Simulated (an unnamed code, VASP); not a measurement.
# Bi: VASP beside the unnamed code

Contents of INCAR:

```
PREC = Accurate
ENCUT = 520
EDIFF = 1E-8
ISMEAR = -1
SIGMA = 0.03
LREAL = F
LASPH = T
NELM = 100
ALGO = Normal
ISIF = 2
LWAVE = F
LCHARG = F
GGA = PE
LEFG = T
NBANDS = 22
```

The input KPOINTS:

```
regular mesh
0
Gamma
  11 11 11
```

File POSCAR:

```
Bi
1.0
    2.2653976160      1.3079279234      3.9407758210
   -2.2653976160      1.3079279234      3.9407758210
    0.0000000000     -2.6158558468      3.9407758210
Bi
2
Direct
    0.2338900000      0.2338900000      0.2338900000
    0.7661100000      0.7661100000      0.7661100000
```

Input for the unnamed code:

```yaml
crystal:
  lattice:
    - [2.265397616, 1.3079279234, 3.940775821]
    - [-2.265397616, 1.3079279234, 3.940775821]
    - [0.0, -2.6158558468, 3.940775821]
  atoms:
    - { symbol: Bi, position: [0.23389, 0.23389, 0.23389] }
    - { symbol: Bi, position: [0.76611, 0.76611, 0.76611] }
kpoints:
  mp_grid: { grid: [11, 11, 11] }
scf:
  occupations: { method: fermi_dirac, width: 0.03 }
hamiltonian:
  xc: pbe
  pseudopotentials: { kind: paw }
output:
  forces: true
  stress: true
  eigenvalues: true
  efg: { contact_densities: true }
```

Change from the starting cell: volume scaled by 0.99, PAW files.

Alike in both runs: task electric field gradients; functional PBE; k mesh 11 × 11 × 11; occupations fermi-dirac, width 0.03 eV; no spin polarisation.

|  | VASP | unnamed code |
| --- | --- | --- |
| version | VASP 6.6.1 | unnamed code |
| potentials or method | VASP PAW PBE potentials, release 64 (Bi_d) | PAW with the unnamed code's default frozen-core files, scalar-relativistic |
| plane-wave cutoff (eV) | 520 | 420 |
| valence electrons in the cell | 30 | 30 |

|  | VASP | unnamed code | unnamed code less VASP |
| --- | --- | --- | --- |
| pressure (GPa) | 2.2 | 2.3 | +0.06 |
| rms of the force components (eV/Å) | 0.142 | 0.138 | -0.0046 |
| size of Vzz on the site where it differs most (V/Å²) | 34.2 | 36.6 | +2.32 |

Atom by atom the forces differ by 0.005 eV/Å (rms over components).

Neither program's run includes spin-orbit coupling.

How long it took:

- unnamed code: 8.3 s of wall time on 1 thread of an Intel Xeon Platinum 8375C (Ice Lake), started by `dft run input.yaml --threads 1 --pin off --max-ram 3072MiB --backend cpu --events-out ev --progress --plain --runs-dir out`.

Each time is that of a single run on a shared host, so it is rough. A time includes anything else that the run computed. The unnamed code was a development build. These times show the scale of the cost.
